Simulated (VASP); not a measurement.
# ScAl3 (Pm-3m) in VASP: single point with r2SCAN

Aim: the single point of ScAl3 with r2SCAN.

Program: VASP 6.6.1. These are calculated values, not measurements. Logs are shortened: lines on timing, memory, paths and dates and some standing lists are left out, and cuts for length are marked.

## 1. The cell of the first run

It takes space group Pm-3m (No. 221, cubic). The conventional cell has a = 4.088 Å, b = 4.088 Å, c = 4.088 Å, α = 90.00°, β = 90.00°, γ = 90.00°. Sc (site symmetry m-3m) has 12 Al at 2.89 Å within 3.8 Å. Al (site symmetry 4/mmm) has 4 Sc at 2.89 Å and 8 Al at 2.89 Å within 3.8 Å.

## 2. Single point, r2SCAN

Input file POSCAR:

```
ScAl3
1.0
    4.0876667176      0.0000000000      0.0000000000
    0.0000000000      4.0876667176      0.0000000000
    0.0000000000      0.0000000000      4.0876667176
Sc Al
1 3
Direct
    0.0000000000      0.0000000000      0.0000000000
    0.5000000000      0.0000000000      0.5000000000
    0.0000000000      0.5000000000      0.5000000000
    0.5000000000      0.5000000000      0.0000000000
```

Input file INCAR.step1:

```
  PREC = Accurate
  ENCUT = 550
  ISMEAR = -1
  SIGMA = 0.15
  LREAL = False
  LASPH = True
  NELM = 120
  NBANDS = 18
  GGA = PE
  ALGO = Normal
  EDIFF = 1E-5
  LWAVE = True
  LCHARG = False
  GGA_COMPAT = False
```

Input file INCAR.step2:

```
  PREC = Accurate
  ENCUT = 550
  EDIFF = 1E-6
  ISMEAR = -1
  SIGMA = 0.15
  LREAL = False
  LASPH = True
  NELM = 120
  ALGO = Normal
  ISIF = 2
  LWAVE = False
  LCHARG = True
  METAGGA = R2SCAN
  LMIXTAU = True
  LELF = True
  LVHAR = True
  NBANDS = 18
  ISTART = 1
  GGA_COMPAT = False
```

Input file KPOINTS:

```
Automatic mesh
0
Gamma
  12 12 12
```

Potentials or basis: VASP PAW PBE potentials, release 64 (Sc_sv, Al).

Command:

```
cat potpaw_PBE.64/Sc_sv/POTCAR potpaw_PBE.64/Al/POTCAR > POTCAR
cp INCAR.step1 INCAR
mpirun -np 1 vasp_std > vasp.out
cp INCAR.step2 INCAR
mpirun -np 1 vasp_std > vasp.out
```

OUTCAR:

```text
PREC = Accurate
   ENCUT = 550
   EDIFF = 1E-6
   ISMEAR = -1
   LREAL = False
   LASPH = True
   NELM = 120
   ISIF = 2
   METAGGA = R2SCAN
   ISTART = 1

 ion  position               nearest neighbor table
   1  0.000  0.000  0.000-   2 2.89   3 2.89   4 2.89   2 2.89   3 2.89   3 2.89   4 2.89   3 2.89
                             2 2.89   4 2.89   2 2.89   4 2.89
   2  0.500  0.000  0.500-   1 2.89   3 2.89   4 2.89   1 2.89   4 2.89   3 2.89   4 2.89   4 2.89
                             1 2.89   3 2.89   1 2.89   3 2.89
   3  0.000  0.500  0.500-   1 2.89   2 2.89   4 2.89   1 2.89   4 2.89   1 2.89   2 2.89   1 2.89
                             2 2.89   4 2.89   4 2.89   2 2.89
   4  0.500  0.500  0.000-   1 2.89   2 2.89   3 2.89   2 2.89   3 2.89   1 2.89   2 2.89   2 2.89
                             1 2.89   3 2.89   3 2.89   1 2.89

  LATTYP: Found a simple cubic cell.
 ALAT       =     4.0876667176

  Lattice vectors:

 A1 = (   4.0876667176,   0.0000000000,   0.0000000000)
 A2 = (   0.0000000000,   4.0876667176,   0.0000000000)
 A3 = (   0.0000000000,   0.0000000000,   4.0876667176)

Analysis of symmetry for initial positions (statically):
=====================================================================
 Subroutine PRICEL returns:
 Original cell was already a primitive cell.

 Routine SETGRP: Setting up the symmetry group for a
 simple cubic supercell.

 Subroutine GETGRP returns: Found 48 space group operations
 (whereof 48 operations were pure point group operations)
 out of a pool of 48 trial point group operations.

The static configuration has the point symmetry O_h .

Analysis of symmetry for dynamics (positions and initial velocities):
=====================================================================
 Subroutine PRICEL returns:
 Original cell was already a primitive cell.

 Routine SETGRP: Setting up the symmetry group for a
 simple cubic supercell.

 Subroutine GETGRP returns: Found 48 space group operations
 (whereof 48 operations were pure point group operations)
 out of a pool of 48 trial point group operations.

The dynamic configuration has the point symmetry O_h .

 Subroutine INISYM returns: Found 48 space group operations
 (whereof 48 operations are pure point group operations),
 and found     1 'primitive' translations

----------------------------------------------------------------------------------------

                                     Primitive cell

  volume of cell :      68.3009

  direct lattice vectors                    reciprocal lattice vectors
     4.087666718  0.000000000  0.000000000     0.244638340  0.000000000  0.000000000
     0.000000000  4.087666718  0.000000000     0.000000000  0.244638340  0.000000000
     0.000000000  0.000000000  4.087666718     0.000000000  0.000000000  0.244638340

  length of vectors
     4.087666718  4.087666718  4.087666718     0.244638340  0.244638340  0.244638340

  position of ions in fractional coordinates (direct lattice)
     0.000000000  0.000000000  0.000000000
     0.500000000  0.000000000  0.500000000
     0.000000000  0.500000000  0.500000000
     0.500000000  0.500000000  0.000000000

  ion indices of the primitive-cell ions
   primitive index   ion index
                 1           1
                 2           2
                 3           3
                 4           4

----------------------------------------------------------------------------------------

 KPOINTS: Automatic mesh

Automatic generation of k-mesh.
 Grid dimensions read from file:
 generate k-points for:   12   12   12

 Generating k-lattice:

  Cartesian coordinates                     Fractional coordinates (reciprocal lattice)
     0.020386528  0.000000000  0.000000000     0.083333333  0.000000000  0.000000000
     0.000000000  0.020386528  0.000000000     0.000000000  0.083333333  0.000000000
     0.000000000  0.000000000  0.020386528     0.000000000  0.000000000  0.083333333

  Length of vectors
     0.020386528  0.020386528  0.020386528

  Shift w.r.t. Gamma in fractional coordinates (k-lattice)
     0.000000000  0.000000000  0.000000000

 Subroutine IBZKPT returns following result:
 ===========================================

 Found     84 irreducible k-points:

 Following reciprocal coordinates:
            Coordinates               Weight
  0.000000  0.000000  0.000000      1.000000
  0.083333  0.000000  0.000000      6.000000
  0.166667  0.000000  0.000000      6.000000
  0.250000  0.000000  0.000000      6.000000
  0.333333  0.000000  0.000000      6.000000
  0.416667  0.000000  0.000000      6.000000
[... 16 lines left out ...]
  0.333333  0.333333  0.000000     12.000000
  0.416667  0.333333  0.000000     24.000000
 [... further k-points ...]
   k-points           NKPTS =     84   k-points in BZ     NKDIM =     84   number of bands    NBANDS=     18
   number of dos      NEDOS =    301   number of ions     NIONS =      4
   total plane-waves  NPLWV =  32768
   dimension x,y,z NGX =    32 NGY =   32 NGZ =   32
   dimension x,y,z NGXF=    64 NGYF=   64 NGZF=   64
   ions per type =               1   3
   NGX,Y,Z   is equivalent  to a cutoff of  13.01, 13.01, 13.01 a.u.
   NGXF,Y,Z  is equivalent  to a cutoff of  26.03, 26.03, 26.03 a.u.
 SYSTEM =  unknown system
   PREC   = accura    normal or accurate (medium, high low for compatibility)
   ISTART =      1    job   : 0-new  1-cont  2-samecut
   ICHARG =      0    charge: 1-file 2-atom 10-const
   ISPIN  =      1    spin polarized calculation?
   LNONCOLLINEAR =      F non collinear calculations
   LSORBIT =      F    spin-orbit coupling
   LASPH  =      T    aspherical Exc in radial PAW
   ENCUT  =  550.0 eV  40.42 Ry    6.36 a.u.   7.82  7.82  7.82*2*pi/ulx,y,z
   NELM   =    120;   NELMIN=  2; NELMDL=  0     # of ELM steps
   EDIFF  = 0.1E-05   stopping-criterion for ELM
   LREAL  =      F    real-space projection
   EDIFFG = 0.1E-04   stopping-criterion for IOM
   NSW    =      0    number of steps for IOM
   IBRION =     -1    ionic relax: 0-MD 1-quasi-New 2-CG
   NFREE  =      0    steps in history (QN), initial steepest desc. (CG)
   ISIF   =      2    stress and relaxation
   ISYM   =      2    0-nonsym 1-usesym 2-fastsym
   POTIM  = 0.5000    time-step for ionic-motion
   TEBEG  =    0.0;   TEEND  =   0.0 temperature during run
   PSTRESS=    0.0 pullay stress
   NELECT =      20.0000    total number of electrons
   NUPDOWN=      -1.0000    fix difference up-down
   EMIN   =  10.00;   EMAX   =-10.00  energy-range for DOS
   EFERMI =   0.00;   METHOD = LEGACY
   ISMEAR =    -1;   SIGMA  =   0.15  broadening in eV -4-tet -1-fermi 0-gaus
   EFERMI_NEDOS =   21; number of points for ismear=-14 and -15
   IALGO  =     38    algorithm
   IMIX   =      4    mixing-type and parameters
     AMIX     =   0.40;   BMIX     =  1.00
     AMIX_MAG =   1.60;   BMIX_MAG =  1.00
  volume/ion in A,a.u.               =      17.08       115.23
  Fermi-wavevector in a.u.,A,eV,Ry     =   1.087116  2.054352 16.079663  1.181822
  Thomas-Fermi vector in A             =   2.223268
   LORBIT       =      0    0 simple, 1 ext, 2 COOP (PROOUT), +10 PAW based schemes
   METAGGA = R2SCAN    functional components
   LHFCALC =     F    Hartree Fock is set to
   AEXX    =    0.0000 exact exchange contribution
   IVDW    =     0    specifies the selected vdW correction
   LEPSILON=     F    determine dielectric tensor
   LRPA    =     F    only Hartree local field effects (RPA)
 non-spin polarized calculation
  energy-cutoff  :      550.00
  volume of cell :       68.30
 maximum number of plane-waves:      2017
 NGX is ok and might be reduce to    32

 number of electron      20.0000000 magnetization

 Free energy of the ion-electron system (eV)
  ---------------------------------------------------
  ext. energy  EPLUGINS =         0.00000000
  ---------------------------------------------------
  free energy    TOTEN  =       -33.55449499 eV

  energy without entropy =      -33.46332518  energy(sigma->0) =      -33.50891009

 E-fermi :   7.3191     XC(G=0): -11.1248

 val. band max:        7.3007836138   @ k =   0.2500   0.0833   0.0000
 cond. band min:       7.3380003986   @ k =   0.3333   0.2500   0.0000
 fundamental gap:      0.0372167848
 Fermi energy:         7.3190917021

 k-point     1 :       0.0000    0.0000    0.0000
  band No.  band energies     occupation
      1     -43.7721      2.00000
      2     -21.5110      2.00000
      3     -21.5110      2.00000
      4     -21.5110      2.00000
      5      -3.3349      2.00000
      6       4.5925      2.00000
[... 10 lines left out ...]
     17      12.9189      0.00000
     18      12.9189      0.00000

 k-point     2 :       0.0833    0.0000    0.0000
  band No.  band energies     occupation
      1     -43.7720      2.00000
      2     -21.5134      2.00000
      3     -21.5108      2.00000
      4     -21.5108      2.00000
      5      -3.2670      2.00000
      6       3.9062      2.00000
[... 10 lines left out ...]
     17      12.9782      0.00000
     18      12.9782      0.00000

 k-point     3 :       0.1667    0.0000    0.0000
  band No.  band energies     occupation
      1     -43.7717      2.00000
      2     -21.5199      2.00000
      3     -21.5103      2.00000
      4     -21.5103      2.00000
      5      -3.0647      2.00000
      6       2.8862      2.00000
[... 10 lines left out ...]
     17      12.9591      0.00000
     18      12.9591      0.00000

 k-point     4 :       0.2500    0.0000    0.0000
  band No.  band energies     occupation
      1     -43.7714      2.00000
      2     -21.5287      2.00000
      3     -21.5096      2.00000
      4     -21.5096      2.00000
      5      -2.7327      2.00000
      6       1.8541      2.00000
[... 375 lines left out ...]
      4     -21.5068      2.00000
      5      -0.8672      2.00000
      6       0.1200      2.00000
[... 10 lines left out ...]
     17      12.7775      0.00000
     18      12.9390      0.00000

 k-point    23 :       0.3333    0.3333    0.0000
  band No.  band energies     occupation
      1     -43.7700      2.00000
      2     -21.5347      2.00000
      3     -21.5338      2.00000
      4     -21.5068      2.00000
      5      -1.3069      2.00000
      6       1.7330      2.00000
[... 10 lines left out ...]
     17      11.9380      0.00000
     18      13.8016      0.00000

 k-point    24 :       0.4167    0.3333    0.0000
  band No.  band energies     occupation
      1     -43.7697      2.00000
      2     -21.5404      2.00000
      3     -21.5334      2.00000
      4     -21.5063      2.00000
      5      -0.8237      2.00000
      6       0.9728      2.00000
[... 10 lines left out ...]
     17      12.0284      0.00000
     18      13.6538      0.00000

 [... further k-points ...]

------------------------ aborting loop because EDIFF is reached ----------------------------------------

  FORCE on cell =-STRESS in cart. coord.  units (eV):
  Direction    XX          YY          ZZ          XY          YZ          ZX
  --------------------------------------------------------------------------------------
  -------------------------------------------------------------------------------------
  Total        0.0004033      0.0004033      0.0004033      0.0000000      0.0000000      0.0000000
  in kB        0.0094606      0.0094606      0.0094606      0.0000000      0.0000000      0.0000000
  external PRESSURE =       0.0094606 kB  Pullay stress =       0.0000000 kB

 VOLUME and BASIS-vectors are now :
 -----------------------------------------------------------------------------
  energy-cutoff  :      550.00
  volume of cell :       68.30
      direct lattice vectors                 reciprocal lattice vectors
     4.087666718  0.000000000  0.000000000     0.244638340  0.000000000  0.000000000
     0.000000000  4.087666718  0.000000000     0.000000000  0.244638340  0.000000000
     0.000000000  0.000000000  4.087666718     0.000000000  0.000000000  0.244638340

 POSITION                                       TOTAL-FORCE (eV/Angst)
 -----------------------------------------------------------------------------------
      0.00000      0.00000      0.00000         0.000000      0.000000      0.000000
      2.04383      0.00000      2.04383         0.000000      0.000000      0.000000
      0.00000      2.04383      2.04383         0.000000      0.000000      0.000000
      2.04383      2.04383      0.00000         0.000000      0.000000      0.000000
 -----------------------------------------------------------------------------------
    total drift:                               -0.000000      0.000000      0.000000

  FREE ENERGIE OF THE ION-ELECTRON SYSTEM (eV)
  ---------------------------------------------------
  free  energy   TOTEN  =       -33.5544949884 eV

  energy  without entropy=      -33.4633251840  energy(sigma->0) =      -33.50891009
```

Wall time 4 min (1 thread of Intel Xeon (Emerald Rapids), shared host); peak memory 0.26 GiB.

What came out:

| Quantity | Value |
| --- | --- |
| Free energy | -33.5545 eV |
| Pressure | 0.0 GPa |
| Band gap on the k mesh | zero (bands 10 and 11 overlap by 4.25 eV) |

Caveat: the PAW data sets were made with another functional, which shifts forces and pressure a little.

The gap in the log of VASP goes by the Fermi energy; the results here count the filled bands.